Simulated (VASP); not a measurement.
# Rh (I4/mmm) in VASP: further runs

The runs below take Rh through single point, with PBE.

Program: VASP 6.6.1. These are calculated values, not measurements. Logs are shortened: lines on timing, memory, paths and dates and some standing lists are left out, and cuts for length are marked.

## Step 1: The cell of the first run

It takes space group I4/mmm (No. 139, tetragonal). Conventional cell: a = 2.756 Å, b = 2.756 Å, c = 3.613 Å, α = 90.00°, β = 90.00°, γ = 90.00°. Rh (site symmetry 4/mmm) has 14 Rh at 2.66 to 3.61 Å within 3.7 Å.

## Step 2: Single point, PBE (strain +0.025 along x and y, -0.050 along z)

Contents of INCAR:

```
SYSTEM = Rh
  PREC = Accurate
  ENCUT = 520
  EDIFF = 1E-7
  ISMEAR = 0
  SIGMA = 0.15
  LREAL = .False.
  LASPH = .True.
  NELM = 100
  ALGO = Fast
  ISIF = 2
  LWAVE = .False.
  LCHARG = .False.
  GGA = PE
  NBANDS = 14
```

Contents of KPOINTS:

```
regular mesh
0
Gamma
  22 22 22
  0 0 0
```

Contents of POSCAR:

```
Rh
1.0
    0.0000000000      1.9490887500      1.8064725000
    1.9490887500      0.0000000000      1.8064725000
    1.9490887500      1.9490887500      0.0000000000
Rh
1
Direct
    0.0000000000      0.0000000000      0.0000000000
```

Potentials or basis: VASP PAW PBE potentials, release 64 (Rh_pv).

On the command line:

```console
> cat potpaw_PBE.64/Rh_pv/POTCAR > POTCAR
> mpirun -np 1 vasp_std > vasp.out
```

OUTCAR:

```text
SYSTEM = Rh
   PREC = Accurate
   ENCUT = 520
   EDIFF = 1E-7
   ISMEAR = 0
   LREAL = .False.
   LASPH = .True.
   NELM = 100
   ISIF = 2
   GGA = PE

 ion  position               nearest neighbor table
   1  0.000  0.000  0.000-

  LATTYP: Found a body centered tetragonal cell.
 ALAT       =     2.7564277445
 C/A-ratio  =     1.3107345212

  Lattice vectors:

 A1 = (   0.0000000000,  -1.9490887500,  -1.8064725000)
 A2 = (   0.0000000000,   1.9490887500,  -1.8064725000)
 A3 = (   1.9490887500,   0.0000000000,   1.8064725000)

Analysis of symmetry for initial positions (statically):
=====================================================================
 Subroutine PRICEL returns:
 Original cell was already a primitive cell.

 Routine SETGRP: Setting up the symmetry group for a
 body centered tetragonal supercell.

 Subroutine GETGRP returns: Found 16 space group operations
 (whereof 16 operations were pure point group operations)
 out of a pool of 16 trial point group operations.

The static configuration has the point symmetry D_4h.

Analysis of symmetry for dynamics (positions and initial velocities):
=====================================================================
 Subroutine PRICEL returns:
 Original cell was already a primitive cell.

 Routine SETGRP: Setting up the symmetry group for a
 body centered tetragonal supercell.

 Subroutine GETGRP returns: Found 16 space group operations
 (whereof 16 operations were pure point group operations)
 out of a pool of 16 trial point group operations.

The dynamic configuration has the point symmetry D_4h.

 Subroutine INISYM returns: Found 16 space group operations
 (whereof 16 operations are pure point group operations),
 and found     1 'primitive' translations

----------------------------------------------------------------------------------------

                                     Primitive cell

  volume of cell :      13.7254

  direct lattice vectors                    reciprocal lattice vectors
     0.000000000  1.949088750  1.806472500    -0.256530135  0.256530135  0.276782514
     1.949088750  0.000000000  1.806472500     0.256530135 -0.256530135  0.276782514
     1.949088750  1.949088750  0.000000000     0.256530135  0.256530135 -0.276782514

  length of vectors
     2.657496914  2.657496914  2.756427745     0.456315659  0.456315659  0.456315659

  position of ions in fractional coordinates (direct lattice)
     0.000000000  0.000000000  0.000000000

[... 84 lines left out ...]
   TEBEG  =    0.0;   TEEND  =   0.0 temperature during run
   PSTRESS=    0.0 pullay stress
   NELECT =      15.0000    total number of electrons
   NUPDOWN=      -1.0000    fix difference up-down
   EMIN   =  10.00;   EMAX   =-10.00  energy-range for DOS
   EFERMI =   0.00;   METHOD = LEGACY
   ISMEAR =     0;   SIGMA  =   0.15  broadening in eV -4-tet -1-fermi 0-gaus
   EFERMI_NEDOS =   21; number of points for ismear=-14 and -15
   IALGO  =     68    algorithm
   IMIX   =      4    mixing-type and parameters
     AMIX     =   0.40;   BMIX     =  1.00
     AMIX_MAG =   1.60;   BMIX_MAG =  1.00
  volume/ion in A,a.u.               =      13.73        92.62
  Fermi-wavevector in a.u.,A,eV,Ry     =   1.686283  3.186612 38.688839  2.843549
  Thomas-Fermi vector in A             =   2.768975
   LORBIT       =      0    0 simple, 1 ext, 2 COOP (PROOUT), +10 PAW based schemes
   GGA     = PE    functional components
   LHFCALC =     F    Hartree Fock is set to
   AEXX    =    0.0000 exact exchange contribution
   IVDW    =     0    specifies the selected vdW correction
   LEPSILON=     F    determine dielectric tensor
   LRPA    =     F    only Hartree local field effects (RPA)
 non-spin polarized calculation
 RMM-DIIS sequential band-by-band and
 Gauss-broadening in eV      SIGMA  =   0.15
  energy-cutoff  :      520.00
  volume of cell :       13.73
 maximum number of plane-waves:       386
   NGX =  9   NGY =  9   NGZ = 11

 number of electron      15.0000004 magnetization

 Free energy of the ion-electron system (eV)
  ---------------------------------------------------
  ext. energy  EPLUGINS =         0.00000000
  ---------------------------------------------------
  free energy    TOTEN  =        -7.22151242 eV

  energy without entropy =       -7.20628695  energy(sigma->0) =       -7.21389968

 E-fermi :  11.9185     XC(G=0): -14.0411

 val. band max:       11.9173735330   @ k =  -0.2727   0.1364   0.3182
 cond. band min:      11.9192551796   @ k =  -0.2727   0.3636   0.0909
 fundamental gap:      0.0018816467
 Fermi energy:        11.9184966095

 k-point     1 :       0.0000    0.0000    0.0000
  band No.  band energies     occupation
      1     -34.4513      2.00000
      2     -34.4513      2.00000
      3     -34.4074      2.00000
      4       3.9652      2.00000
      5       8.6310      2.00000
      6       8.6310      2.00000
      7       9.3943      2.00000
      8      10.4401      2.00000
      9      11.3695      2.00000
     10      28.0348      0.00000
     11      32.4807      0.00000
     12      32.6205      0.00000
     13      32.6205      0.00000
     14      35.1171      0.00000
[... 377 lines left out ...]
      1     -35.1633      2.00000
      2     -34.5935      2.00000
      3     -34.4982      2.00000
      4       5.8774      2.00000
      5       8.4230      2.00000
      6       9.1639      2.00000
      7      11.5908      1.99800
      8      12.6191      0.00000
      9      13.2956      0.00000
     10      20.8491      0.00000
     11      27.5275      0.00000
     12      32.4820      0.00000
     13      32.7403      0.00000
     14      33.7259      0.00000

 [... further k-points ...]

------------------------ aborting loop because EDIFF is reached ----------------------------------------

  FORCE on cell =-STRESS in cart. coord.  units (eV):
  Direction    XX          YY          ZZ          XY          YZ          ZX
  --------------------------------------------------------------------------------------
  -------------------------------------------------------------------------------------
  Total        0.1350473      0.1350473      1.5856467      0.0000000     -0.0000000     -0.0000000
  in kB       15.7641933     15.7641933    185.0940349      0.0000000     -0.0000000     -0.0000000
  external PRESSURE =      72.2074739 kB  Pullay stress =       0.0000000 kB

 VOLUME and BASIS-vectors are now :
 -----------------------------------------------------------------------------
  energy-cutoff  :      520.00
  volume of cell :       13.73
      direct lattice vectors                 reciprocal lattice vectors
     0.000000000  1.949088750  1.806472500    -0.256530135  0.256530135  0.276782514
     1.949088750  0.000000000  1.806472500     0.256530135 -0.256530135  0.276782514
     1.949088750  1.949088750  0.000000000     0.256530135  0.256530135 -0.276782514

 POSITION                                       TOTAL-FORCE (eV/Angst)
 -----------------------------------------------------------------------------------
      0.00000      0.00000      0.00000         0.000000      0.000000      0.000000
 -----------------------------------------------------------------------------------
    total drift:                                0.000000     -0.000000      0.000000

  FREE ENERGIE OF THE ION-ELECTRON SYSTEM (eV)
  ---------------------------------------------------
  free  energy   TOTEN  =        -7.2215124247 eV

  energy  without entropy=       -7.2062869450  energy(sigma->0) =       -7.21389968
```

OSZICAR:

```text
N       E                     dE             d eps       ncg     rms          rms(c)
DAV:   1     0.120554182710E+03    0.12055E+03   -0.87779E+03 23524   0.115E+03
DAV:   2    -0.612183607966E+01   -0.12668E+03   -0.12110E+03 25866   0.342E+02
DAV:   3    -0.770587863362E+01   -0.15840E+01   -0.15811E+01 28008   0.419E+01
DAV:   4    -0.771181518098E+01   -0.59365E-02   -0.59363E-02 26646   0.263E+00
DAV:   5    -0.771186771448E+01   -0.52533E-04   -0.52534E-04 27498   0.218E-01    0.102E+01
RMM:   6    -0.724091647624E+01    0.47095E+00   -0.75722E-01 24913   0.855E+00    0.369E+00
RMM:   7    -0.722479813681E+01    0.16118E-01   -0.31517E-02 25567   0.192E+00    0.168E+00
RMM:   8    -0.722178428979E+01    0.30138E-02   -0.57754E-03 27677   0.853E-01    0.234E-01
RMM:   9    -0.722150481987E+01    0.27947E-03   -0.63541E-04 28655   0.284E-01    0.147E-02
RMM:  10    -0.722151485869E+01   -0.10039E-04   -0.69487E-05 28871   0.108E-01    0.151E-02
RMM:  11    -0.722151256961E+01    0.22891E-05   -0.52534E-06 29201   0.293E-02    0.292E-03
RMM:  12    -0.722151246915E+01    0.10046E-06   -0.11488E-06 27507   0.141E-02    0.107E-03
RMM:  13    -0.722151242474E+01    0.44406E-07   -0.13378E-07 20596   0.464E-03
   1 F= -.72215124E+01 E0= -.72138997E+01  d E =-.152255E-01
```

It took 61 s on 1 thread of Intel Xeon 6975P-C (Granite Rapids), shared host; peak memory 0.25 GiB.

Results:

| Property | Result |
| --- | --- |
| Free energy | -7.2215 eV |
| Pressure | 7.2 GPa |
| Band gap on the k mesh | zero (an odd number of electrons rules out a gap without spin polarisation) |

Levels at points of the mesh, in eV from the Fermi level:
```csv
k point,band 5,band 6,band 7,band 8,band 9,band 10
"(0.00, 0.00, 0.00)",-3.29,-3.29,-2.52,-1.48,-0.55,16.12
"(0.50, 0.00, 0.00)",-3.56,-2.68,0.36,0.77,0.81,8.72
"(0.50, 0.50, 0.00)",-6.00,0.54,1.04,1.04,4.43,12.44
"(0.50, 0.00, 0.50)",-5.87,0.52,0.65,1.29,2.76,11.62
```

Caveat: the cell differs from its parent crystal (strain +0.025 along x and y, -0.050 along z); the stress differs along the axes, from 2 to 19 GPa.

## Step 3: Single point, PBE (strain +0.025 along x and y, -0.025 along z)

Contents of INCAR:

```
SYSTEM = Rh
  PREC = Accurate
  ENCUT = 520
  EDIFF = 1E-6
  ISMEAR = 0
  SIGMA = 0.15
  LREAL = .FALSE.
  LASPH = .TRUE.
  NELM = 80
  ALGO = Fast
  ISIF = 2
  LWAVE = .FALSE.
  LCHARG = .TRUE.
  GGA = PE
  LELF = .TRUE.
  LVHAR = .TRUE.
  NBANDS = 14
```

Contents of KPOINTS:

```
Automatic mesh
0
G
  22 22 22
  0 0 0
```

Contents of POSCAR:

```
Rh
1.0
    0.0000000000      1.9490887500      1.8540112500
    1.9490887500      0.0000000000      1.8540112500
    1.9490887500      1.9490887500      0.0000000000
Rh
1
Direct
    0.0000000000      0.0000000000      0.0000000000
```

Potentials or basis: VASP PAW PBE potentials, release 64 (Rh_pv).

On the command line:

```console
> cat potpaw_PBE.64/Rh_pv/POTCAR > POTCAR
> mpirun -np 1 vasp_std > vasp.out
```

OUTCAR:

```text
SYSTEM = Rh
   PREC = Accurate
   ENCUT = 520
   EDIFF = 1E-6
   ISMEAR = 0
   LREAL = .FALSE.
   LASPH = .TRUE.
   NELM = 80
   ISIF = 2
   GGA = PE

 ion  position               nearest neighbor table
   1  0.000  0.000  0.000-

  LATTYP: Found a body centered tetragonal cell.
 ALAT       =     2.7564277445
 C/A-ratio  =     1.3452275349

  Lattice vectors:

 A1 = (   0.0000000000,  -1.9490887500,  -1.8540112500)
 A2 = (   0.0000000000,   1.9490887500,  -1.8540112500)
[... 589 lines left out ...]

 [... further k-points ...]

------------------------ aborting loop because EDIFF is reached ----------------------------------------

  FORCE on cell =-STRESS in cart. coord.  units (eV):
  Direction    XX          YY          ZZ          XY          YZ          ZX
  --------------------------------------------------------------------------------------
  -------------------------------------------------------------------------------------
  Total       -0.3452014     -0.3452014      0.6043081      0.0000000     -0.0000000      0.0000000
  in kB      -39.2624658    -39.2624658     68.7327059      0.0000000     -0.0000000      0.0000000
  external PRESSURE =      -3.2640752 kB  Pullay stress =       0.0000000 kB

 VOLUME and BASIS-vectors are now :
 -----------------------------------------------------------------------------
  energy-cutoff  :      520.00
  volume of cell :       14.09
      direct lattice vectors                 reciprocal lattice vectors
     0.000000000  1.949088750  1.854011250    -0.256530135  0.256530135  0.269685526
     1.949088750  0.000000000  1.854011250     0.256530135 -0.256530135  0.269685526
     1.949088750  1.949088750  0.000000000     0.256530135  0.256530135 -0.269685526

 POSITION                                       TOTAL-FORCE (eV/Angst)
 -----------------------------------------------------------------------------------
      0.00000      0.00000      0.00000         0.000000      0.000000      0.000000
 -----------------------------------------------------------------------------------
    total drift:                                0.000000     -0.000000      0.000000

  FREE ENERGIE OF THE ION-ELECTRON SYSTEM (eV)
  ---------------------------------------------------
  free  energy   TOTEN  =        -7.2501265730 eV

  energy  without entropy=       -7.2343881942  energy(sigma->0) =       -7.24225738
```

OSZICAR:

```text
N       E                     dE             d eps       ncg     rms          rms(c)
DAV:   1     0.120783118106E+03    0.12078E+03   -0.87793E+03 23460   0.114E+03
DAV:   2    -0.616017391964E+01   -0.12694E+03   -0.12139E+03 25722   0.340E+02
DAV:   3    -0.774282741213E+01   -0.15827E+01   -0.15800E+01 28032   0.417E+01
DAV:   4    -0.774880523515E+01   -0.59778E-02   -0.59775E-02 26892   0.264E+00
DAV:   5    -0.774885900664E+01   -0.53771E-04   -0.53771E-04 27696   0.221E-01    0.956E+00
RMM:   6    -0.726714516541E+01    0.48171E+00   -0.80101E-01 24924   0.875E+00    0.332E+00
RMM:   7    -0.725327288738E+01    0.13872E-01   -0.28728E-02 25749   0.183E+00    0.157E+00
RMM:   8    -0.725038944631E+01    0.28834E-02   -0.53666E-03 27625   0.821E-01    0.218E-01
RMM:   9    -0.725011980298E+01    0.26964E-03   -0.60781E-04 28610   0.272E-01    0.140E-02
RMM:  10    -0.725012893718E+01   -0.91342E-05   -0.64288E-05 28763   0.102E-01    0.135E-02
RMM:  11    -0.725012657333E+01    0.23638E-05   -0.41021E-06 26423   0.251E-02    0.200E-03
RMM:  12    -0.725012657298E+01    0.35470E-09   -0.84959E-07 19493   0.118E-02
   1 F= -.72501266E+01 E0= -.72422574E+01  d E =-.157384E-01
```

stdout:

```text
POSCAR found type information on POSCAR Rh
 POSCAR found :  1 types and       1 ions
 scaLAPACK will be used
 LDA part: xc-table for (Slater+PW92), standard interpolation
 POSCAR, INCAR and KPOINTS ok, starting setup
 FFT: planning ... GRIDC
 FFT: planning ... GRID_SOFT
 FFT: planning ... GRID
 WAVECAR not read
 entering main loop
WARNING in EDDRMM: call to ZHEGV failed, returncode =   6  3     13
WARNING in EDDRMM: call to ZHEGV failed, returncode =   8  4     13
```

It took 57 s on 1 thread of Intel Xeon 6975P-C (Granite Rapids), shared host; peak memory 0.25 GiB.

What came out:

```
Free energy            : -7.2501 eV
Pressure               : -0.3 GPa
Band gap on the k mesh : zero (an odd number of electrons rules out a gap without spin polarisation)
```

Stress tensor (GPa, compression positive):
```
-3.93  0.00  0.00
 0.00 -3.93  0.00
 0.00  0.00  6.87
```

Caveat: the cell differs from its parent crystal (strain +0.025 along x and y, -0.025 along z); the stress differs along the axes, from -4 to 7 GPa.

## Step 4: Single point, PBE (strain +0.050 along x and y, -0.050 along z)

Contents of INCAR:

```
SYSTEM = Rh
ALGO = Fast ; EDIFF = 1E-6
ENCUT = 520 ; GGA = PE
ISIF = 2 ; ISMEAR = 0
LASPH = .True. ; LCHARG = .True.
LELF = .True. ; LREAL = .False.
LVHAR = .True. ; LWAVE = .False.
NBANDS = 14 ; NELM = 80
PREC = Accurate ; SIGMA = 0.15
```

Contents of KPOINTS:

```
k-points
0
Gamma
  22 22 22
  0 0 0
```

Contents of POSCAR:

```
Rh
1.0
    0.0000000000      1.9966275000      1.8064725000
    1.9966275000      0.0000000000      1.8064725000
    1.9966275000      1.9966275000      0.0000000000
Rh
1
Direct
    0.0000000000      0.0000000000      0.0000000000
```

On the command line:

```console
> cat potpaw_PBE.64/Rh_pv/POTCAR > POTCAR
> mpirun -np 1 vasp_std > vasp.out
```

It took 58 s on 1 thread of Intel Xeon 6975P-C (Granite Rapids), shared host; peak memory 0.26 GiB.

The run converged. Its results:

- Free energy: -7.2009 eV
- Pressure: -4.8 GPa
- Band gap on the k mesh: zero (an odd number of electrons rules out a gap without spin polarisation)

Stress tensor (GPa, compression positive):
```
-10.95   0.00   0.00
  0.00 -10.95   0.00
  0.00   0.00   7.52
```

Levels at points of the mesh, in eV from the Fermi level:
```
           k point  band 3  band 4  band 5  band 6  band 7  band 8  band 9  band 10  band 11  band 12
(0.00, 0.00, 0.00)  -46.22   -7.59   -3.09   -3.09   -2.17   -1.51   -0.41    16.22    20.29    20.29
(0.50, 0.00, 0.00)  -46.28   -5.71   -3.41   -2.32    0.27    0.82    0.84     8.27    15.35    20.05
(0.50, 0.50, 0.00)  -46.58   -5.85   -5.58    0.51    0.98    0.98    4.71    11.90    11.90    13.61
(0.50, 0.00, 0.50)  -46.41   -5.85   -5.40    0.45    0.50    1.26    2.58    10.84    13.27    14.29
```

Caveat: the cell differs from its parent crystal (strain +0.050 along x and y, -0.050 along z); the stress differs along the axes, from -11 to 8 GPa.

## Step 5: The runs side by side

| cell | further INCAR settings | gap on the mesh (eV) | pressure (GPa) |
| --- | --- | --- | --- |
| a = 2.657, b = 2.657, c = 2.756 Å, angles 58.8, 58.8, 62.5°, 1 atom | ALGO = Fast; EDIFF = 1e-07; NBANDS = 14 | none | 7.2 |
| a = 2.690, b = 2.690, c = 2.756 Å, angles 59.2, 59.2, 61.6°, 1 atom | ALGO = Fast; EDIFF = 1e-06; NBANDS = 14 | none | -0.3 |
| a = 2.693, b = 2.693, c = 2.824 Å, angles 58.4, 58.4, 63.2°, 1 atom | ALGO = Fast; EDIFF = 1e-06; NBANDS = 14 | none | -4.8 |

Alike in all rows: task single point; level PBE; potentials or basis VASP PAW PBE potentials, release 64 (Rh_pv); no spin polarisation; k mesh 22 × 22 × 22; cutoff (eV) 520; smearing gaussian 0.15 eV.

Caveats: the stress differs along the axes, from 2 to 19 GPa (at least some runs); the stress differs along the axes, from -4 to 7 GPa (at least some runs); the stress differs along the axes, from -11 to 8 GPa (at least some runs).

Total energies depend on the potentials used, so only differences within one code and one set of settings carry meaning.
